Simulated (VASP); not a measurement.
# Se (P4/mmm) in VASP: single point with LDA

Aim: the single point of Se with LDA.

Program: VASP 6.6.1. These are calculated values, not measurements. Logs are shortened: lines on timing, memory, paths and dates and some standing lists are left out, and cuts for length are marked.

### 1 The cell of the first run

The structure is tetragonal, space group P4/mmm (No. 123). The conventional cell has a = 4.106 Å, b = 4.106 Å, c = 5.798 Å, α = 90.00°, β = 90.00°, γ = 90.00°. Within 5.4 Å of Se (site symmetry 4/mmm) lie 4 Se at 4.11 Å.

### 2 Single point, LDA

File INCAR:

```
SYSTEM = Se
  ALGO = Normal
  EDIFF = 1E-6
  ENCUT = 500
  GGA = CA
  GGA_COMPAT = .False.
  ISIF = 2
  ISMEAR = 1
  LASPH = .True.
  LCHARG = .False.
  LREAL = .False.
  LWAVE = .False.
  NBANDS = 9
  NELM = 120
  PREC = Accurate
  SIGMA = 0.05
```

File KPOINTS:

```
k-points
0
Gamma
  6 6 4
  0 0 0
```

File POSCAR:

```
Se
1.0
    4.1055060000      0.0000000000      0.0000000000
    0.0000000000      4.1055060000      0.0000000000
    0.0000000000      0.0000000000      5.7975110000
Se
1
Direct
    0.5000000000      0.5000000000      0.0000000000
```

Potentials or basis: VASP PAW LDA potentials, release 64 (Se).

On the command line:

```sh
cat potpaw_LDA.64/Se/POTCAR > POTCAR
mpirun -np 1 vasp_std > vasp.out
```

OUTCAR:

```text
SYSTEM = Se
   EDIFF = 1E-6
   ENCUT = 500
   GGA = CA
   ISIF = 2
   ISMEAR = 1
   LASPH = .True.
   LREAL = .False.
   NELM = 120
   PREC = Accurate

 ion  position               nearest neighbor table
   1  0.500  0.500  0.000-

  LATTYP: Found a simple tetragonal cell.
 ALAT       =     4.1055060000
 C/A-ratio  =     1.4121306850

  Lattice vectors:

 A1 = (   4.1055060000,   0.0000000000,   0.0000000000)
 A2 = (   0.0000000000,   4.1055060000,   0.0000000000)
 A3 = (   0.0000000000,   0.0000000000,   5.7975110000)

Analysis of symmetry for initial positions (statically):
=====================================================================
 Subroutine PRICEL returns:
 Original cell was already a primitive cell.

 Routine SETGRP: Setting up the symmetry group for a
 simple tetragonal supercell.

 Subroutine GETGRP returns: Found 16 space group operations
 (whereof 16 operations were pure point group operations)
 out of a pool of 16 trial point group operations.

The static configuration has the point symmetry D_4h.

Analysis of symmetry for dynamics (positions and initial velocities):
=====================================================================
 Subroutine PRICEL returns:
 Original cell was already a primitive cell.

 Routine SETGRP: Setting up the symmetry group for a
 simple tetragonal supercell.

 Subroutine GETGRP returns: Found 16 space group operations
 (whereof 16 operations were pure point group operations)
 out of a pool of 16 trial point group operations.

The dynamic configuration has the point symmetry D_4h.

 Subroutine INISYM returns: Found 16 space group operations
 (whereof 16 operations are pure point group operations),
 and found     1 'primitive' translations

----------------------------------------------------------------------------------------

                                     Primitive cell

  volume of cell :      97.7181

  direct lattice vectors                    reciprocal lattice vectors
     4.105506000  0.000000000  0.000000000     0.243575335  0.000000000  0.000000000
     0.000000000  4.105506000  0.000000000     0.000000000  0.243575335  0.000000000
     0.000000000  0.000000000  5.797511000     0.000000000  0.000000000  0.172487814

  length of vectors
     4.105506000  4.105506000  5.797511000     0.243575335  0.243575335  0.172487814

  position of ions in fractional coordinates (direct lattice)
     0.500000000  0.500000000  0.000000000

  ion indices of the primitive-cell ions
   primitive index   ion index
                 1           1

----------------------------------------------------------------------------------------

 KPOINTS: k-points

Automatic generation of k-mesh.
 Grid dimensions read from file:
 generate k-points for:    6    6    4

 Generating k-lattice:

  Cartesian coordinates                     Fractional coordinates (reciprocal lattice)
     0.040595889  0.000000000  0.000000000     0.166666667  0.000000000  0.000000000
     0.000000000  0.040595889  0.000000000     0.000000000  0.166666667  0.000000000
     0.000000000  0.000000000  0.043121954     0.000000000  0.000000000  0.250000000

  Length of vectors
     0.040595889  0.040595889  0.043121954

  Shift w.r.t. Gamma in fractional coordinates (k-lattice)
     0.000000000  0.000000000  0.000000000

 Subroutine IBZKPT returns following result:
 ===========================================

 Found     30 irreducible k-points:

 Following reciprocal coordinates:
            Coordinates               Weight
  0.000000  0.000000  0.000000      1.000000
  0.166667  0.000000  0.000000      4.000000
  0.333333  0.000000  0.000000      4.000000
  0.500000  0.000000  0.000000      2.000000
  0.166667  0.166667  0.000000      4.000000
  0.333333  0.166667  0.000000      8.000000
[... 16 lines left out ...]
  0.333333  0.000000  0.500000      4.000000
  0.500000  0.000000  0.500000      2.000000
 [... further k-points ...]
   k-points           NKPTS =     30   k-points in BZ     NKDIM =     30   number of bands    NBANDS=      9
   number of dos      NEDOS =    301   number of ions     NIONS =      1
   total plane-waves  NPLWV =  37800
   dimension x,y,z NGX =    30 NGY =   30 NGZ =   42
   dimension x,y,z NGXF=    60 NGYF=   60 NGZF=   84
   ions per type =               1
   NGX,Y,Z   is equivalent  to a cutoff of  12.15, 12.15, 12.04 a.u.
   NGXF,Y,Z  is equivalent  to a cutoff of  24.30, 24.30, 24.09 a.u.
 SYSTEM =  Se
   PREC   = accura    normal or accurate (medium, high low for compatibility)
   ISTART =      0    job   : 0-new  1-cont  2-samecut
   ICHARG =      2    charge: 1-file 2-atom 10-const
   ISPIN  =      1    spin polarized calculation?
   LNONCOLLINEAR =      F non collinear calculations
   LSORBIT =      F    spin-orbit coupling
   LASPH  =      T    aspherical Exc in radial PAW
   ENCUT  =  500.0 eV  36.75 Ry    6.06 a.u.   7.49  7.49 10.57*2*pi/ulx,y,z
   NELM   =    120;   NELMIN=  2; NELMDL= -5     # of ELM steps
   EDIFF  = 0.1E-05   stopping-criterion for ELM
   LREAL  =      F    real-space projection
   EDIFFG = 0.1E-04   stopping-criterion for IOM
   NSW    =      0    number of steps for IOM
   IBRION =     -1    ionic relax: 0-MD 1-quasi-New 2-CG
   NFREE  =      0    steps in history (QN), initial steepest desc. (CG)
   ISIF   =      2    stress and relaxation
   ISYM   =      2    0-nonsym 1-usesym 2-fastsym
   POTIM  = 0.5000    time-step for ionic-motion
   TEBEG  =    0.0;   TEEND  =   0.0 temperature during run
   PSTRESS=    0.0 pullay stress
   NELECT =       6.0000    total number of electrons
   NUPDOWN=      -1.0000    fix difference up-down
   EMIN   =  10.00;   EMAX   =-10.00  energy-range for DOS
   EFERMI =   0.00;   METHOD = LEGACY
   ISMEAR =     1;   SIGMA  =   0.05  broadening in eV -4-tet -1-fermi 0-gaus
   EFERMI_NEDOS =   21; number of points for ismear=-14 and -15
   IALGO  =     38    algorithm
   IMIX   =      4    mixing-type and parameters
     AMIX     =   0.40;   BMIX     =  1.00
     AMIX_MAG =   1.60;   BMIX_MAG =  1.00
  volume/ion in A,a.u.               =      97.72       659.43
  Fermi-wavevector in a.u.,A,eV,Ry     =   0.645853  1.220485  5.675343  0.417126
  Thomas-Fermi vector in A             =   1.713644
   LORBIT       =      0    0 simple, 1 ext, 2 COOP (PROOUT), +10 PAW based schemes
   GGA     = CA    functional components
   LHFCALC =     F    Hartree Fock is set to
   AEXX    =    0.0000 exact exchange contribution
   IVDW    =     0    specifies the selected vdW correction
   LEPSILON=     F    determine dielectric tensor
   LRPA    =     F    only Hartree local field effects (RPA)
 non-spin polarized calculation
 Methfessel and Paxton  Order N= 1 SIGMA  =   0.05
  energy-cutoff  :      500.00
  volume of cell :       97.72
 maximum number of plane-waves:      2497
 NGX is ok and might be reduce to    30
   NGX = 15   NGY = 15   NGZ = 21

 number of electron       6.0000004 magnetization

 Free energy of the ion-electron system (eV)
  ---------------------------------------------------
  ext. energy  EPLUGINS =         0.00000000
  ---------------------------------------------------
  free energy    TOTEN  =        -0.93272811 eV

  energy without entropy =       -0.93392882  energy(sigma->0) =       -0.93312835

 E-fermi :  -4.4962     XC(G=0):  -4.7650

 val. band max:       -4.5170134861   @ k =   0.5000   0.0000   0.0000
 cond. band min:      -4.4809105254   @ k =   0.1667   0.1667   0.0000
 fundamental gap:      0.0361029607
 Fermi energy:        -4.4961720354

 k-point     1 :       0.0000    0.0000    0.0000
  band No.  band energies     occupation
      1     -15.7252      2.00000
      2      -4.7608      2.00000
      3      -4.1404     -0.00000
      4      -4.1404     -0.00000
      5       0.3469      0.00000
      6       3.2794      0.00000
      7       4.3107      0.00000
      8       5.8272      0.00000
      9       8.2356      0.00000

 k-point     2 :       0.1667    0.0000    0.0000
  band No.  band energies     occupation
      1     -15.6905      2.00000
      2      -4.7031      2.00000
      3      -4.5838      2.03258
      4      -4.1027     -0.00000
      5       0.7554      0.00000
      6       3.6410      0.00000
      7       4.6908      0.00000
      8       5.2725      0.00000
      9       7.7292      0.00000

 k-point     3 :       0.3333    0.0000    0.0000
  band No.  band energies     occupation
      1     -15.6192      2.00000
      2      -5.2944      2.00000
      3      -4.5813      2.03682
      4      -4.0250     -0.00000
      5       1.6394      0.00000
      6       4.3061      0.00000
      7       4.3480      0.00000
      8       4.4467      0.00000
      9       7.2831      0.00000

 k-point     4 :       0.5000    0.0000    0.0000
  band No.  band energies     occupation
      1     -15.5824      2.00000
      2      -5.5964      2.00000
      3      -4.5170      1.64213
      4      -3.9849     -0.00000
      5       2.4986      0.00000
      6       3.4125      0.00000
      7       3.9552      0.00000
      8       4.7483      0.00000
      9       6.8588      0.00000

 k-point     5 :       0.1667    0.1667    0.0000
  band No.  band energies     occupation
      1     -15.6564      2.00000
      2      -4.6471      2.00017
      3      -4.5831      2.03380
      4      -4.4809      0.50910
      5       1.1351      0.00000
      6       4.0322      0.00000
      7       5.0452      0.00000
      8       5.1343      0.00000
      9       6.8675      0.00000

 k-point     6 :       0.3333    0.1667    0.0000
  band No.  band energies     occupation
      1     -15.5861      2.00000
      2      -5.2310      2.00000
      3      -4.5295      1.89476
      4      -4.4234     -0.05924
      5       1.9673      0.00000
      6       4.2222      0.00000
      7       4.5146      0.00000
      8       5.0142      0.00000
      9       6.4043      0.00000
[... 169 lines left out ...]
 k-point    21 :       0.0000    0.0000    0.5000
  band No.  band energies     occupation
      1     -15.7215      2.00000
      2      -4.9395      2.00000
      3      -4.1343     -0.00000
      4      -4.1343     -0.00000
      5       1.5668      0.00000
      6       2.3061      0.00000
      7       4.4341      0.00000
      8       6.0388      0.00000
      9       7.3658      0.00000

 k-point    22 :       0.1667    0.0000    0.5000
  band No.  band energies     occupation
      1     -15.6870      2.00000
      2      -4.8699      2.00000
      3      -4.5690      2.05911
      4      -4.0970     -0.00000
      5       2.1123      0.00000
      6       2.3452      0.00000
      7       4.8661      0.00000
      8       5.8925      0.00000
      9       6.2486      0.00000

 k-point    23 :       0.3333    0.0000    0.5000
  band No.  band energies     occupation
      1     -15.6160      2.00000
      2      -5.2725      2.00000
      3      -4.7214      2.00000
      4      -4.0200     -0.00000
      5       2.3507      0.00000
      6       3.1261      0.00000
      7       4.7305      0.00000
      8       5.4230      0.00000
      9       6.6630      0.00000

 k-point    24 :       0.5000    0.0000    0.5000
  band No.  band energies     occupation
      1     -15.5794      2.00000
      2      -5.5727      2.00000
      3      -4.6416      2.00031
      4      -3.9802     -0.00000
      5       2.2888      0.00000
      6       3.8377      0.00000
      7       4.4249      0.00000
      8       5.0813      0.00000
      9       6.8938      0.00000

 [... further k-points ...]

------------------------ aborting loop because EDIFF is reached ----------------------------------------

  FORCE on cell =-STRESS in cart. coord.  units (eV):
  Direction    XX          YY          ZZ          XY          YZ          ZX
  --------------------------------------------------------------------------------------
  -------------------------------------------------------------------------------------
  Total       -2.4462428     -2.4462428     -0.1034589      0.0000000     -0.0000000      0.0000000
  in kB      -40.1083861    -40.1083861     -1.6963037      0.0000000     -0.0000000      0.0000000
  external PRESSURE =     -27.3043586 kB  Pullay stress =       0.0000000 kB

 VOLUME and BASIS-vectors are now :
 -----------------------------------------------------------------------------
  energy-cutoff  :      500.00
  volume of cell :       97.72
      direct lattice vectors                 reciprocal lattice vectors
     4.105506000  0.000000000  0.000000000     0.243575335  0.000000000  0.000000000
     0.000000000  4.105506000  0.000000000     0.000000000  0.243575335  0.000000000
     0.000000000  0.000000000  5.797511000     0.000000000  0.000000000  0.172487814

 POSITION                                       TOTAL-FORCE (eV/Angst)
 -----------------------------------------------------------------------------------
      2.05275      2.05275      0.00000         0.000000      0.000000      0.000000
 -----------------------------------------------------------------------------------
    total drift:                                0.000000      0.000000      0.000000

  FREE ENERGIE OF THE ION-ELECTRON SYSTEM (eV)
  ---------------------------------------------------
  free  energy   TOTEN  =        -0.9327281116 eV

  energy  without entropy=       -0.9339288224  energy(sigma->0) =       -0.93312835
```

Wall time 20 s (1 thread of Intel Xeon 8259CL, shared host); peak memory 0.16 GiB.

What came out:

```yaml
Free_energy: -0.9327 eV
Pressure: -2.7 GPa
Band_gap_on_the_k_mesh: zero (band 3 reaches -4.13 eV, above the bottom of band 4 at -4.53 eV)
```

Stress tensor (GPa, compression positive):
```
-4.01  0.00  0.00
 0.00 -4.01  0.00
 0.00  0.00 -0.17
```

Levels at points of the mesh, in eV from the Fermi level:
| k point | band 1 | band 2 | band 3 | band 4 | band 5 | band 6 |
| --- | --- | --- | --- | --- | --- | --- |
| (0.00, 0.00, 0.00) | -11.23 | -0.26 | 0.36 | 0.36 | 4.84 | 7.78 |
| (0.50, 0.00, 0.00) | -11.09 | -1.10 | -0.02 | 0.51 | 6.99 | 7.91 |
| (0.50, 0.50, 0.00) | -10.95 | -0.80 | -0.80 | 0.19 | 6.77 | 9.08 |
| (0.00, 0.00, 0.50) | -11.23 | -0.44 | 0.36 | 0.36 | 6.06 | 6.80 |
| (0.50, 0.00, 0.50) | -11.08 | -1.08 | -0.15 | 0.52 | 6.78 | 8.33 |
| (0.50, 0.50, 0.50) | -10.95 | -0.79 | -0.79 | 0.09 | 7.05 | 8.31 |
